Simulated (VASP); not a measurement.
The system is Ti2B3.

```xyz
5
Lattice="3.3145 0.0000 0.0000 0.0000 3.3145 0.0000 0.0000 0.0000 4.5423" Properties=species:S:1:pos:R:3 pbc="T T T"
Ti    0.0000    1.6573    2.2711
Ti    1.6573    0.0000    2.2711
B     1.6573    1.6573    0.0000
B     1.6573    1.6573    1.4868
B     1.6573    1.6573    3.0554
```

The cell was generated, and may not be a known phase.

```yaml
Program: VASP 6.6.1
Task: relaxation of cell and atoms
Functional: PBE
Potentials_or_basis: VASP PAW PBE potentials, release 64 (Ti_sv, B)
Cutoff: 600 eV
k_mesh: 6 × 6 × 4
Occupations: gaussian, width 0.1 eV
Spin: no spin polarisation
```

At the start: pressure 116.6 GPa; volume 9.98 Å³/atom.

Question: Where does the relaxation end?

Answer: Over 13 steps the energy falls by 2049.6 meV/atom and the volume is 16.49 Å³/atom (+65.2 %); space group P4/mmm (No. 123, to 0.1 Å) before and after.

The path:
| step | energy change (eV) | largest force (eV/Å) | pressure (GPa) | volume (Å³) |
| --- | --- | --- | --- | --- |
| 1 | 0.0000 | 6.3642 | 116.57 | 49.90 |
| 2 | -3.6329 | 10.9203 | -6.53 | 121.01 |
| 3 | -8.4102 | 7.1889 | 8.96 | 78.25 |
| 4 | -8.3755 | 2.8165 | -12.94 | 98.92 |
| 5 | -9.4731 | 1.2359 | -6.38 | 87.24 |
| 6 | -9.4770 | 1.4295 | -5.83 | 86.75 |
| 7 | -10.1428 | 2.1316 | -2.45 | 84.20 |
| 8 | -10.1470 | 1.5976 | -2.89 | 84.39 |
| 9 | -10.1380 | 2.2564 | 2.50 | 81.17 |
| 10 | -10.2473 | 0.0819 | -0.54 | 82.77 |
| 11 | -10.2473 | 0.1215 | -0.51 | 82.74 |
| 12 | -10.2477 | 0.1288 | 0.16 | 82.24 |
| 13 | -10.2480 | 0.0280 | -0.08 | 82.44 |

Final structure:
```
Ti B
1.0
     4.21471    0.00000    0.00000
     0.00000    4.21471    0.00000
     0.00000    0.00000    4.64089
Ti B
2 3
Direct
  0.00000 0.50000 0.50000
  0.50000 0.00000 0.50000
  0.50000 0.50000 0.00000
  0.50000 0.50000 0.33193
  0.50000 0.50000 0.66807
```

Caveat: the volume moved by over 15 % at a fixed basis, so the end points are rough; an odd number of electrons without spin polarisation forces a metal; a magnetic or distorted state may lie lower.

The PBE cell relaxation behind this (5 atoms in its input) took 3.9 min of wall time on one MPI rank of Intel Xeon 6975P-C (Granite Rapids). Command: `mpirun -np 1 vasp_std > vasp.out`. The host was shared with other jobs.
